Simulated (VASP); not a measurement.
SiSn6O16 (a cell with a defect): single point with PBE

The system is SiSn6O16 (a cell with a defect).

```
Sn Si O
1.0
     4.82746    4.82746    0.00000
    -4.82746    4.82746    0.00000
     0.00000    0.00000    6.47591
Sn Si O
6 1 16
Direct
  0.99844 0.51277 0.23650
  0.49458 0.95818 0.25767
  0.97837 0.99371 0.00113
  0.09112 0.54127 0.75449
  0.45546 0.00700 0.74181
  0.97824 0.04170 0.50163
  0.47096 0.42116 0.43211
  0.99254 0.82548 0.26688
  0.53134 0.26118 0.25558
  0.95021 0.20186 0.23300
  0.53661 0.63727 0.32713
  0.28745 0.99240 0.02136
  0.85592 0.58084 0.97413
  0.22379 0.49301 0.03130
  0.66970 0.97287 0.99081
  0.99267 0.84014 0.73455
  0.51147 0.30877 0.66790
  0.03254 0.20929 0.76710
  0.36616 0.72414 0.71201
  0.27991 0.02727 0.47178
  0.87862 0.49098 0.51973
  0.23137 0.44592 0.46118
  0.68032 0.97217 0.51349
```

```json
{
 "Program": "VASP 6.6.1",
 "Task": "single point",
 "Functional": "PBE",
 "Potentials or basis": "VASP PAW PBE potentials, release 64 (Sn_d, Si, O)",
 "Cutoff": "520 eV",
 "k mesh": "1 × 1 × 1",
 "Occupations": "fermi-dirac, width 0.01 eV",
 "Spin": "no spin polarisation",
 "Dipole correction": "no",
 "Charge": "-4",
 "Further INCAR settings": "ALGO = Normal; EDIFF = 1e-06; NBANDS = 109; NELECT = 188.0"
}
```

```
Largest force : 0.354 eV/Å
```

Forces on the atoms (eV/Å):
```
Sn   0.036  0.024  0.017
Sn   0.068 -0.034 -0.022
Sn  -0.042  0.085 -0.034
Sn  -0.205 -0.190 -0.042
Sn   0.055  0.079  0.012
Sn   0.098 -0.059 -0.027
Si   0.092  0.225  0.258
O    0.038 -0.012 -0.069
O   -0.069  0.011  0.145
O   -0.006  0.068  0.057
O   -0.050  0.006 -0.023
O   -0.018  0.057 -0.042
O   -0.027 -0.214 -0.016
O    0.070  0.009 -0.067
O   -0.013  0.071 -0.026
O    0.105 -0.081  0.022
O   -0.046  0.021 -0.159
O   -0.048 -0.045 -0.041
O    0.181  0.006 -0.037
O    0.058 -0.040  0.015
O   -0.178 -0.027  0.011
O   -0.153 -0.002  0.076
O    0.054  0.041 -0.009
```

Levels at points of the mesh, in eV from the Fermi level:
| k point | band 92 | band 93 | band 94 | band 95 | band 96 | band 97 |
| --- | --- | --- | --- | --- | --- | --- |
| (0.00, 0.00, 0.00) | -0.35 | -0.32 | -0.13 | 0.13 | 2.77 | 3.11 |

Wall time 2.4 min on 1 thread of Intel Xeon 8481C, with other jobs on the host, peak memory 0.33 GiB.

Caveat: the k points lie up to 0.97 Å⁻¹ apart, too coarse for converged energies, forces and pressures; the cell carries a net charge on a neutralising background, which shifts energy and pressure; the cell is charged against a uniform background, so pressure and absolute levels hang on convention; spin-orbit coupling is left out, which moves the levels of the heavy elements.
